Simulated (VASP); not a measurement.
Write the native input for VASP 6.6.1 that does the following.

| Quantity | Value |
| --- | --- |
| Task | single point |
| Functional | r2SCAN |
| Potentials or basis | VASP PAW PBE potentials, release 64 (Co) |
| Cutoff | 520 eV |
| k mesh | 5 × 5 × 5, shifted |
| Occupations | fermi-dirac, width 0.0236 eV |
| Spin | no spin polarisation |
| Dipole correction | no |
| Further INCAR settings | ALGO = Normal; EDIFF = 1e-07; NBANDS = 30 |

Co:

```
CELL_PARAMETERS angstrom
-0.07050 3.08295 3.24708
3.11367 -0.03618 3.21276
3.13611 3.07107 -0.05862
ATOMIC_POSITIONS crystal
Co 0.63176 0.62101 0.64382
Co 0.11418 0.61648 0.63184
Co 0.63567 0.61468 0.12247
Co 0.63236 0.13775 0.61630
Co 0.24331 0.22992 0.26858
```

One way to write it, as run:

POSCAR

```
Co
1.0
   -0.0705010000      3.0829520000      3.2470810000
    3.1136700000     -0.0361800000      3.2127600000
    3.1361070000      3.0710690000     -0.0586170000
Co
5
Direct
    0.6317560000      0.6210130000      0.6438170000
    0.1141780000      0.6164790000      0.6318360000
    0.6356750000      0.6146810000      0.1224680000
    0.6323560000      0.1377490000      0.6163040000
    0.2433120000      0.2299220000      0.2685750000
```

INCAR.step1

```
PREC = Accurate
ENCUT = 520
ISMEAR = -1
SIGMA = 0.0236
LREAL = False
LASPH = True
NELM = 100
NBANDS = 30
GGA = PE
ALGO = Normal
EDIFF = 1E-4
LWAVE = True
LCHARG = False
```

INCAR.step2

```
PREC = Accurate
ENCUT = 520
EDIFF = 1E-7
ISMEAR = -1
SIGMA = 0.0236
LREAL = False
LASPH = True
NELM = 100
ALGO = Normal
ISIF = 2
LWAVE = False
LCHARG = False
METAGGA = R2SCAN
LMIXTAU = True
NBANDS = 30
ISTART = 1
```

KPOINTS

```
Automatic mesh
0
Gamma
  5 5 5
  0.5 0.5 0.5
```

Potentials or basis: VASP PAW PBE potentials, release 64 (Co).

Command:

```bash
$ cat potpaw_PBE.64/Co/POTCAR > POTCAR
$ cp INCAR.step1 INCAR
$ mpirun -np 1 vasp_std > vasp.out
$ cp INCAR.step2 INCAR
$ mpirun -np 1 vasp_std > vasp.out
```

It gave:

The pressure is -1.6 GPa and the largest force is 1.614 eV/Å. The band gap on the k mesh is zero (an odd number of electrons rules out a gap without spin polarisation).

Caveat: the PAW data sets were made with another functional, which shifts forces and pressure a little; the run has no spin polarisation.

Run time: 46 min on 1 thread of AMD EPYC 7571, on a shared host, peak memory 0.23 GiB.
